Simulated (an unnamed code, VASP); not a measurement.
# One calculation of Bi, two programs

```xyz
4
Lattice="-4.5083 4.5083 2.0928 4.5083 -4.5083 2.0928 4.5083 4.5083 -2.0928" Properties=species:S:1:pos:R:3 pbc="T T T"
Bi    3.1950    1.3133    0.0000
Bi    1.3133    3.1950    2.0928
Bi    1.3133    5.8216    0.0000
Bi    3.1950   -1.3133    2.0928
```

Alike in both runs: task single point; functional LDA; k mesh 7 × 7 × 7; occupations fermi-dirac, width 0.05 eV; no spin polarisation.

```csv
,VASP,unnamed code
version,VASP 6.6.1,unnamed code
potentials or method,"VASP PAW LDA potentials, release 64 (Bi_d)",unnamed-code PAW
plane-wave cutoff (eV),520,420
valence electrons in the cell,60,60
```

|  | VASP | unnamed code | unnamed code less VASP |
| --- | --- | --- | --- |
| gap on the k mesh at the Fermi level (eV) | none | none | - |
| pressure (GPa) | -3.9 | -3.9 | -0.02 |
| traceless stress, the component that is largest in VASP (GPa) | -0.65 | -0.68 | -0.030 |
| rms of the force components (eV/Å) | 0.147 | 0.152 | +0.0050 |

LDA's correlation is that of Perdew and Zunger in VASP and of Perdew and Wang (1992) in the unnamed code. Atom by atom the forces differ by 0.005 eV/Å (rms over components). A gap of «none» marks a metal or a gap that the smearing closes.

Neither program's run includes spin-orbit coupling.

Run times:

- unnamed code: 3.8 s of wall time on 2 threads of an Intel Xeon Platinum 8488C (Sapphire Rapids), started by `dft run input.yaml --threads 2 --pin off --max-ram 5632MiB --backend cpu --events-out ev --progress --plain --runs-dir out`.

Each run was timed once on a shared host, so it is rough. A run may also have computed things that aren't shown. The unnamed code was a development build.
